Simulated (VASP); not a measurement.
Wanted: the native input for a VASP 6.6.1 run.

| Property | Result |
| --- | --- |
| Task | electric field gradients |
| Functional | r2SCAN |
| Potentials or basis | VASP PAW PBE potentials, release 64 (Mg, I) |
| Cutoff | 520 eV |
| k mesh | 7 × 7 × 4 |
| Occupations | fermi-dirac, width 0.03 eV |
| Spin | no spin polarisation |
| Dipole correction | no |
| Further INCAR settings | ALGO = Normal; EDIFF = 1e-08; NBANDS = 15 |

MgI2:

```
CELL_PARAMETERS angstrom
4.14000 0.00000 0.00000
-2.07000 3.58535 0.00000
0.00000 0.00000 6.88000
ATOMIC_POSITIONS crystal
Mg 0.90000 0.95000 0.03750
I 0.43333 0.71667 0.21250
I 0.66667 0.33333 0.75000
```

This cell differs from its parent crystal: shortest bond scaled by 0.7.

The input as run:

POSCAR

```
MgI2
1.0
    4.1400000000      0.0000000000      0.0000000000
   -2.0700000000      3.5853451717      0.0000000000
    0.0000000000      0.0000000000      6.8800000000
Mg I
1 2
Direct
   -0.1000000000     -0.0500000000      0.0375000000
    0.4333333333      0.7166666667      0.2125000000
    0.6666666667      0.3333333333      0.7500000000
```

INCAR.step1

```
SYSTEM = MgI2
PREC = Accurate
ENCUT = 520
ISMEAR = -1
SIGMA = 0.03
LREAL = .FALSE.
LASPH = .TRUE.
NELM = 80
NBANDS = 15
GGA = PE
ALGO = Normal
EDIFF = 1E-4
LWAVE = .TRUE.
LCHARG = .FALSE.
```

INCAR.step2

```
SYSTEM = MgI2
PREC = Accurate
ENCUT = 520
EDIFF = 1E-8
ISMEAR = -1
SIGMA = 0.03
LREAL = .FALSE.
LASPH = .TRUE.
NELM = 80
ALGO = Normal
ISIF = 2
LWAVE = .FALSE.
LCHARG = .FALSE.
METAGGA = R2SCAN
LMIXTAU = .TRUE.
LEFG = .TRUE.
NBANDS = 15
ISTART = 1
```

KPOINTS

```
Automatic mesh
0
G
  7 7 4
  0 0 0
```

Potentials or basis: VASP PAW PBE potentials, release 64 (Mg, I).

Command:

```bash
$ cat potpaw_PBE.64/Mg/POTCAR potpaw_PBE.64/I/POTCAR > POTCAR
$ cp INCAR.step1 INCAR
$ mpirun -np 1 vasp_std > vasp.out
$ cp INCAR.step2 INCAR
$ mpirun -np 1 vasp_std > vasp.out
```

Results of the run:

* Pressure: 12.5 GPa
* Largest force: 11.925 eV/Å
* Band gap on the k mesh: 3.00 eV (least direct gap 3.22 eV)
* Largest electric field gradient by atom: Mg -54.2; I -269.9, +98.0 V/Å²

Caveat: the cell differs from its parent crystal (shortest bond scaled by 0.7); the stress differs along the axes, from 7 to 18 GPa; without QUAD_EFG the Cq values of the log hold for a quadrupole moment of 1 mb, not for the nuclei; the PAW data sets were made with another functional, which shifts forces and pressure a little; spin-orbit coupling is left out, which moves the levels of the heavy elements.

Wall time 6.6 min on 1 thread of Intel(R) Xeon(R) Platinum 8488C (Sapphire Rapids) (shared host), peak memory 0.29 GiB.
